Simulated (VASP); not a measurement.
# MnO2 (fluorite type) (Fm-3m) in VASP: notebook, part 3 of 3

VASP 6.6.1. Earlier steps stand in the parts before.

### 5 Single point, PBE

This run uses another cell than the first one, of 8.38 Å³/atom, 1.041 times its volume.

INCAR

```
SYSTEM = MnO2
PREC = Accurate
ENCUT = 520
EDIFF = 1E-6
ISMEAR = -1
SIGMA = 0.06122561905347299
LREAL = .FALSE.
LASPH = .TRUE.
NELM = 100
ALGO = Normal
ISIF = 2
LWAVE = .FALSE.
LCHARG = .TRUE.
GGA = PE
LELF = .TRUE.
LVHAR = .TRUE.
NBANDS = 20
```

KPOINTS

```
regular mesh
0
G
  14 14 14
  0 0 0
```

POSCAR

```
MnO2
1.0
    0.0000000000      2.3251941590      2.3251941590
    2.3251941590      0.0000000000      2.3251941590
    2.3251941590      2.3251941590      0.0000000000
Mn O
1 2
Direct
    0.0000000000      0.0000000000      0.0000000000
    0.2500000000      0.2500000000      0.2500000000
    0.7500000000      0.7500000000      0.7500000000
```

Potentials or basis: VASP PAW PBE potentials, release 64 (Mn_pv, O).

Command:

```sh
$ cat potpaw_PBE.64/Mn_pv/POTCAR potpaw_PBE.64/O/POTCAR > POTCAR
$ mpirun -np 1 vasp_std > vasp.out
```

OUTCAR:

```text
SYSTEM = MnO2
   PREC = Accurate
   ENCUT = 520
   EDIFF = 1E-6
   ISMEAR = -1
   LREAL = .FALSE.
   LASPH = .TRUE.
   NELM = 100
   ISIF = 2
   GGA = PE

 ion  position               nearest neighbor table
   1  0.000  0.000  0.000-   3 2.01   3 2.01   3 2.01   2 2.01   3 2.01   2 2.01   2 2.01   2 2.01

   2  0.250  0.250  0.250-   1 2.01   1 2.01   1 2.01   1 2.01
   3  0.750  0.750  0.750-   1 2.01   1 2.01   1 2.01   1 2.01

  LATTYP: Found a face centered cubic cell.
 ALAT       =     4.6503883180

  Lattice vectors:

 A1 = (   0.0000000000,   2.3251941590,   2.3251941590)
 A2 = (   2.3251941590,   0.0000000000,   2.3251941590)
 A3 = (   2.3251941590,   2.3251941590,   0.0000000000)

Analysis of symmetry for initial positions (statically):
=====================================================================
 Subroutine PRICEL returns:
 Original cell was already a primitive cell.

 Routine SETGRP: Setting up the symmetry group for a
 face centered cubic supercell.

 Subroutine GETGRP returns: Found 48 space group operations
[... 159 lines left out ...]
  ---------------------------------------------------
  ext. energy  EPLUGINS =         0.00000000
  ---------------------------------------------------
  free energy    TOTEN  =       -22.12516737 eV

  energy without entropy =      -22.06422023  energy(sigma->0) =      -22.09469380

 E-fermi :   6.8286     XC(G=0): -12.7717

 val. band max:        6.8244979607   @ k =   0.2857   0.2857   0.0000
 cond. band min:       6.8288882422   @ k =  -0.4286   0.2857   0.1429
 fundamental gap:      0.0043902815
 Fermi energy:         6.8285784236

 k-point     1 :       0.0000    0.0000    0.0000
  band No.  band energies     occupation
      1     -41.7163      2.00000
      2     -41.7163      2.00000
      3     -41.7163      2.00000
      4     -14.0516      2.00000
      5      -9.3364      2.00000
      6       0.1964      2.00000
[... 541 lines left out ...]
     19      22.7073      0.00000
     20      22.9852      0.00000

 [... further k-points ...]
[... 5 lines left out ...]
  --------------------------------------------------------------------------------------
  -------------------------------------------------------------------------------------
  Total       -0.6785811     -0.6785811     -0.6785811     -0.0000000     -0.0000000      0.0000000
  in kB      -43.2418896    -43.2418896    -43.2418896     -0.0000000     -0.0000000      0.0000000
  external PRESSURE =     -43.2418896 kB  Pullay stress =       0.0000000 kB

 VOLUME and BASIS-vectors are now :
 -----------------------------------------------------------------------------
  energy-cutoff  :      520.00
  volume of cell :       25.14
      direct lattice vectors                 reciprocal lattice vectors
     0.000000000  2.325194159  2.325194159    -0.215035806  0.215035806  0.215035806
     2.325194159  0.000000000  2.325194159     0.215035806 -0.215035806  0.215035806
     2.325194159  2.325194159  0.000000000     0.215035806  0.215035806 -0.215035806

 POSITION                                       TOTAL-FORCE (eV/Angst)
 -----------------------------------------------------------------------------------
      0.00000      0.00000      0.00000         0.000000      0.000000     -0.000000
      1.16260      1.16260      1.16260        -0.000000     -0.000000     -0.000000
      3.48779      3.48779      3.48779         0.000000      0.000000      0.000000
 -----------------------------------------------------------------------------------
    total drift:                               -0.000000      0.000000      0.000000

  FREE ENERGIE OF THE ION-ELECTRON SYSTEM (eV)
  ---------------------------------------------------
  free  energy   TOTEN  =       -22.1251673735 eV

  energy  without entropy=      -22.0642202333  energy(sigma->0) =      -22.09469380
```

It took 31 s on 1 thread of Intel Xeon Platinum 8559C (Emerald Rapids), shared host; peak memory 0.16 GiB.

What came out:

| Quantity | Value |
| --- | --- |
| Free energy | -22.1252 eV |
| Pressure | -4.3 GPa |

Caveat: an odd number of electrons without spin polarisation forces a metal; a magnetic or distorted state may lie lower; the run has no spin polarisation; semilocal functionals often make such compounds metallic where correlation or magnetic order opens a gap, which also shifts bond lengths.

### 6 Single point, PBE

This run uses another cell than the first one, of 8.38 Å³/atom, 1.041 times its volume.

INCAR

```
PREC = Accurate
ENCUT = 520
EDIFF = 1E-6
ISMEAR = -1
SIGMA = 0.06122561905347299
LREAL = False
LASPH = True
NELM = 80
ALGO = Normal
ISIF = 2
LWAVE = False
LCHARG = False
GGA = PE
NBANDS = 20
```

KPOINTS

```
Automatic mesh
0
Gamma
  14 14 14
```

POSCAR is that of step 5.

Potentials or basis: VASP PAW PBE potentials, release 64 (Mn_pv, O).

Command:

```sh
$ cat potpaw_PBE.64/Mn_pv/POTCAR potpaw_PBE.64/O/POTCAR > POTCAR
$ mpirun -np 1 vasp_std > vasp.out
```

Wall time 26 s (1 thread of Intel Xeon Platinum 8559C (Emerald Rapids), shared host); peak memory 0.17 GiB.

The run converged. Its results:

* Free energy: -22.1252 eV
* Pressure: -4.3 GPa

Levels at points of the mesh, in eV from the Fermi level:
| k point | band 10 | band 11 | band 12 | band 13 | band 14 | band 15 | band 16 | band 17 |
| --- | --- | --- | --- | --- | --- | --- | --- | --- |
| (0.00, 0.00, 0.00) | -1.30 | -1.30 | -0.78 | -0.78 | 2.94 | 2.94 | 2.94 | 7.94 |
| (0.50, 0.00, 0.00) | -3.30 | -3.30 | -0.55 | -0.55 | 0.62 | 2.73 | 2.73 | 11.06 |
| (0.50, 0.50, 0.00) | -2.89 | -0.32 | -0.20 | -0.15 | 0.65 | 2.36 | 2.36 | 11.11 |

Caveat: an odd number of electrons without spin polarisation forces a metal; a magnetic or distorted state may lie lower; the run has no spin polarisation; semilocal functionals often make such compounds metallic where correlation or magnetic order opens a gap, which also shifts bond lengths. With open d or f shells a metallic result of PBE can be an artefact of self-interaction; +U or a hybrid may open a gap.

### 7 Summary

| cell | gap on the mesh (eV) | pressure (GPa) |
| --- | --- | --- |
| a = 3.245 Å, angles 60.0°, 3 atoms | none | 6.9 |
| a = 3.267 Å, angles 60.0°, 3 atoms | none | 0.9 |
| a = 3.288 Å, angles 60.0°, 3 atoms | none | -4.3 |

Alike in all rows: task single point; level PBE; potentials or basis VASP PAW PBE potentials, release 64 (Mn_pv, O); no spin polarisation; k mesh 14 × 14 × 14; cutoff (eV) 520; smearing fermi-dirac 0.0612256 eV.

Caveats: an odd number of electrons without spin polarisation forces a metal; a magnetic or distorted state may lie lower; the run has no spin polarisation; semilocal functionals often make such compounds metallic where correlation or magnetic order opens a gap, which also shifts bond lengths.

Absolute energies hang on the potentials; compare differences alone.
